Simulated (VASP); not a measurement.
# Cd (P2_1/m) in VASP: single point with r2SCAN

Aim: the single point of Cd with r2SCAN.

Program: VASP 6.6.1. These are calculated values, not measurements. Logs are shortened: lines on timing, memory, paths and dates and some standing lists are left out, and cuts for length are marked.

### Step 1. The cell of the first run

The structure is monoclinic, space group P2_1/m (No. 11). The conventional cell has a = 2.925 Å, b = 5.759 Å, c = 2.992 Å, α = 90.00°, β = 117.86°, γ = 90.00°. Within 3.9 Å of Cd (site symmetry m) lie 12 Cd at 2.93 to 3.58 Å.

### Step 2. Single point, r2SCAN

The input, POSCAR:

```
Cd
1.0
    3.0536661362      0.0379962377      0.0000000000
   -1.4939273610      2.5147720333      0.0000000000
    0.0000000000      0.0000000000      5.7591488689
Cd
2
Direct
    0.4028261597      0.7027780980      0.2500000000
    0.5971738403      0.2972219020      0.7500000000
```

The input, INCAR.step1:

```
PREC     = Accurate       # precision mode
ENCUT    = 550            # plane-wave cutoff, eV
ISMEAR   = 1              # smearing method
SIGMA    = 0.1            # smearing width, eV
LREAL    = F              # projectors in reciprocal space
LASPH    = T              # aspherical terms in the spheres
NELM     = 120            # most SCF steps
NBANDS   = 19             # bands
GGA      = PE             # functional
ALGO     = Normal         # electronic algorithm
EDIFF    = 1E-5           # SCF threshold, eV
LWAVE    = T              # write WAVECAR
LCHARG   = F              # write CHGCAR
GGA_COMPAT= F
```

The input, INCAR.step2:

```
PREC     = Accurate       # precision mode
ENCUT    = 550            # plane-wave cutoff, eV
EDIFF    = 1E-6           # SCF threshold, eV
ISMEAR   = 1              # smearing method
SIGMA    = 0.1            # smearing width, eV
LREAL    = F              # projectors in reciprocal space
LASPH    = T              # aspherical terms in the spheres
NELM     = 120            # most SCF steps
ALGO     = Normal         # electronic algorithm
ISIF     = 2              # what is computed and relaxed
LWAVE    = F              # write WAVECAR
LCHARG   = T              # write CHGCAR
METAGGA  = R2SCAN         # meta-GGA
LMIXTAU  = T            
LELF     = T              # ELF
LVHAR    = T            
NBANDS   = 19             # bands
ISTART   = 1            
GGA_COMPAT= F
```

The input, KPOINTS:

```
regular mesh
0
Gamma
  9 9 4
```

Potentials or basis: VASP PAW PBE potentials, release 64 (Cd).

Started as:

```bash
$ cat potpaw_PBE.64/Cd/POTCAR > POTCAR
$ cp INCAR.step1 INCAR
$ mpirun -np 1 vasp_std > vasp.out
$ cp INCAR.step2 INCAR
$ mpirun -np 1 vasp_std > vasp.out
```

OUTCAR:

```text
PREC = Accurate
   ENCUT = 550
   EDIFF = 1E-6
   ISMEAR = 1
   LREAL = F
   LASPH = T
   NELM = 120
   ISIF = 2
   METAGGA = R2SCAN
   ISTART = 1

 ion  position               nearest neighbor table
   1  0.403  0.703  0.250-   2 3.26   2 3.26   2 3.28   2 3.28   2 3.58   2 3.58
   2  0.597  0.297  0.750-   1 3.26   1 3.26   1 3.28   1 3.28   1 3.58   1 3.58

  Warning from LATTYP: Monoclinic adjustment (A1->A3, A2->A1, A3->A2)!
  Warning from LATTYP: Got some problem with cell dimensions!
  Tried to take original basis but could not verify dimensions!
  LATTYP: Found a simple monoclinic cell.
 ALAT       =     2.9250465534
 B/A-ratio  =     1.9689084477
 C/A-ratio  =     1.0227381157
 COS(beta)  =    -0.4673470977

  Lattice vectors:

 A1 = (  -1.4939273610,   2.5147720333,   0.0000000000)
 A2 = (   0.0000000000,   0.0000000000,  -5.7591488689)
 A3 = (  -1.5597387752,  -2.5527682710,   0.0000000000)

Analysis of symmetry for initial positions (statically):
=====================================================================
 Subroutine PRICEL returns:
 Original cell was already a primitive cell.

 Routine SETGRP: Setting up the symmetry group for a
 simple monoclinic supercell.

 Subroutine GETGRP returns: Found  4 space group operations
 (whereof  2 operations were pure point group operations)
 out of a pool of  4 trial point group operations.

The static configuration has the point symmetry S_2 .
 The point group associated with its full space group is C_2h.

Analysis of symmetry for dynamics (positions and initial velocities):
=====================================================================
 Subroutine PRICEL returns:
 Original cell was already a primitive cell.

 Routine SETGRP: Setting up the symmetry group for a
 simple monoclinic supercell.

 Subroutine GETGRP returns: Found  4 space group operations
 (whereof  2 operations were pure point group operations)
 out of a pool of  4 trial point group operations.

The dynamic configuration has the point symmetry S_2 .
 The point group associated with its full space group is C_2h.

 Subroutine INISYM returns: Found  4 space group operations
 (whereof  2 operations are pure point group operations),
 and found     1 'primitive' translations

----------------------------------------------------------------------------------------

[... 82 lines left out ...]
 SYSTEM =  unknown system
   PREC   = accura    normal or accurate (medium, high low for compatibility)
   ISTART =      1    job   : 0-new  1-cont  2-samecut
   ICHARG =      0    charge: 1-file 2-atom 10-const
   ISPIN  =      1    spin polarized calculation?
   LNONCOLLINEAR =      F non collinear calculations
   LSORBIT =      F    spin-orbit coupling
   LASPH  =      T    aspherical Exc in radial PAW
   ENCUT  =  550.0 eV  40.42 Ry    6.36 a.u.   5.84  5.59 11.01*2*pi/ulx,y,z
   NELM   =    120;   NELMIN=  2; NELMDL=  0     # of ELM steps
   EDIFF  = 0.1E-05   stopping-criterion for ELM
   LREAL  =      F    real-space projection
   EDIFFG = 0.1E-04   stopping-criterion for IOM
   NSW    =      0    number of steps for IOM
   IBRION =     -1    ionic relax: 0-MD 1-quasi-New 2-CG
   NFREE  =      0    steps in history (QN), initial steepest desc. (CG)
   ISIF   =      2    stress and relaxation
   ISYM   =      2    0-nonsym 1-usesym 2-fastsym
   POTIM  = 0.5000    time-step for ionic-motion
   TEBEG  =    0.0;   TEEND  =   0.0 temperature during run
   PSTRESS=    0.0 pullay stress
   NELECT =      24.0000    total number of electrons
   NUPDOWN=      -1.0000    fix difference up-down
   EMIN   =  10.00;   EMAX   =-10.00  energy-range for DOS
   EFERMI =   0.00;   METHOD = LEGACY
   ISMEAR =     1;   SIGMA  =   0.10  broadening in eV -4-tet -1-fermi 0-gaus
   EFERMI_NEDOS =   21; number of points for ismear=-14 and -15
   IALGO  =     38    algorithm
   IMIX   =      4    mixing-type and parameters
     AMIX     =   0.40;   BMIX     =  1.00
     AMIX_MAG =   1.60;   BMIX_MAG =  1.00
  volume/ion in A,a.u.               =      22.28       150.33
  Fermi-wavevector in a.u.,A,eV,Ry     =   1.332047  2.517204 24.141494  1.774350
  Thomas-Fermi vector in A             =   2.461012
   LORBIT       =      0    0 simple, 1 ext, 2 COOP (PROOUT), +10 PAW based schemes
   METAGGA = R2SCAN    functional components
   LHFCALC =     F    Hartree Fock is set to
   AEXX    =    0.0000 exact exchange contribution
   IVDW    =     0    specifies the selected vdW correction
   LEPSILON=     F    determine dielectric tensor
   LRPA    =     F    only Hartree local field effects (RPA)
 non-spin polarized calculation
 Methfessel and Paxton  Order N= 1 SIGMA  =   0.10
  energy-cutoff  :      550.00
  volume of cell :       44.55
 maximum number of plane-waves:      1324
   NGX = 11   NGY = 11   NGZ = 23

 number of electron      23.9999997 magnetization

 Free energy of the ion-electron system (eV)
  ---------------------------------------------------
  ext. energy  EPLUGINS =         0.00000000
  ---------------------------------------------------
  free energy    TOTEN  =       -40.17061662 eV

  energy without entropy =      -40.17082451  energy(sigma->0) =      -40.17068592

 E-fermi :   2.8545     XC(G=0): -11.5942

 val. band max:        2.8495777660   @ k =   0.4444   0.3333   0.2500
 cond. band min:       2.9142949906   @ k =   0.1111   0.0000   0.2500
 fundamental gap:      0.0647172246
 Fermi energy:         2.8545155971

 k-point     1 :       0.0000    0.0000    0.0000
  band No.  band energies     occupation
      1      -7.5630      2.00000
      2      -7.3536      2.00000
      3      -7.0357      2.00000
      4      -7.0168      2.00000
      5      -6.7784      2.00000
      6      -6.7199      2.00000
[... 505 lines left out ...]
      6      -6.5852      2.00000
[... 11 lines left out ...]
     18      14.5927      0.00000
     19      17.0286      0.00000

 [... further k-points ...]
[... 5 lines left out ...]
  --------------------------------------------------------------------------------------
  -------------------------------------------------------------------------------------
  Total       -0.0709943      0.1869715      0.1365770      0.1293016      0.0000000      0.0000000
  in kB       -2.5530368      6.7237109      4.9114672      4.6498358      0.0000000      0.0000000
  external PRESSURE =       3.0273804 kB  Pullay stress =       0.0000000 kB

 VOLUME and BASIS-vectors are now :
 -----------------------------------------------------------------------------
  energy-cutoff  :      550.00
  volume of cell :       44.55
      direct lattice vectors                 reciprocal lattice vectors
     3.053666136  0.037996238  0.000000000     0.325072355  0.193112727  0.000000000
    -1.493927361  2.514772033  0.000000000    -0.004911589  0.394732576  0.000000000
     0.000000000  0.000000000  5.759148869     0.000000000  0.000000000  0.173636769

 POSITION                                       TOTAL-FORCE (eV/Angst)
 -----------------------------------------------------------------------------------
      0.18020      1.78263      1.43979        -0.001089     -0.000698      0.000000
      1.37954      0.77014      4.31936         0.001089      0.000698     -0.000000
 -----------------------------------------------------------------------------------
    total drift:                               -0.000000      0.000000      0.000000

  FREE ENERGIE OF THE ION-ELECTRON SYSTEM (eV)
  ---------------------------------------------------
  free  energy   TOTEN  =       -40.1706166187 eV

  energy  without entropy=      -40.1708245105  energy(sigma->0) =      -40.17068592
```

OSZICAR.step1:

```text
N       E                     dE             d eps       ncg     rms          rms(c)
DAV:   1     0.181103051216E+03    0.18110E+03   -0.13434E+04  4674   0.132E+03
DAV:   2     0.265715024687E+01   -0.17845E+03   -0.17157E+03  4851   0.340E+02
DAV:   3    -0.154835615918E+01   -0.42055E+01   -0.41944E+01  5286   0.593E+01
DAV:   4    -0.155617246245E+01   -0.78163E-02   -0.78157E-02  5055   0.237E+00
DAV:   5    -0.155619650974E+01   -0.24047E-04   -0.24048E-04  5104   0.128E-01    0.421E+00
DAV:   6    -0.146459410194E+01    0.91602E-01   -0.23034E-01  5100   0.568E+00    0.337E+00
DAV:   7    -0.146055224904E+01    0.40419E-02   -0.25480E-02  5094   0.149E+00    0.162E+00
DAV:   8    -0.146096378058E+01   -0.41153E-03   -0.33257E-03  4988   0.692E-01    0.859E-02
DAV:   9    -0.146100740312E+01   -0.43623E-04   -0.24729E-05  4739   0.517E-02    0.354E-02
DAV:  10    -0.146104769365E+01   -0.40291E-04   -0.36254E-05  4097   0.590E-02    0.302E-03
DAV:  11    -0.146104763225E+01    0.61406E-07   -0.26640E-07  2436   0.471E-03
   1 F= -.14610476E+01 E0= -.14608681E+01  d E =-.538679E-03
```

It took 5.6 min on 1 thread of Intel Xeon (Emerald Rapids), shared host; peak memory 0.23 GiB.

What came out:

```
Free energy            : -40.1706 eV
Pressure               : 0.3 GPa
Band gap on the k mesh : zero (bands 12 and 13 overlap by 3.99 eV)
```

Levels at points of the mesh, in eV from the Fermi level:
| k point | band 9 | band 10 | band 11 | band 12 | band 13 | band 14 | band 15 | band 16 |
| --- | --- | --- | --- | --- | --- | --- | --- | --- |
| (0.00, 0.00, 0.00) | -9.16 | -9.10 | -8.93 | -3.56 | -3.13 | 10.11 | 14.48 | 14.52 |
| (0.00, 0.00, 0.50) | -9.10 | -9.10 | -7.64 | -7.64 | 3.34 | 3.34 | 14.86 | 14.86 |

Caveat: the PAW data sets were made with another functional, which shifts forces and pressure a little.

The gap in the log of VASP goes by the Fermi energy; the results here count the filled bands.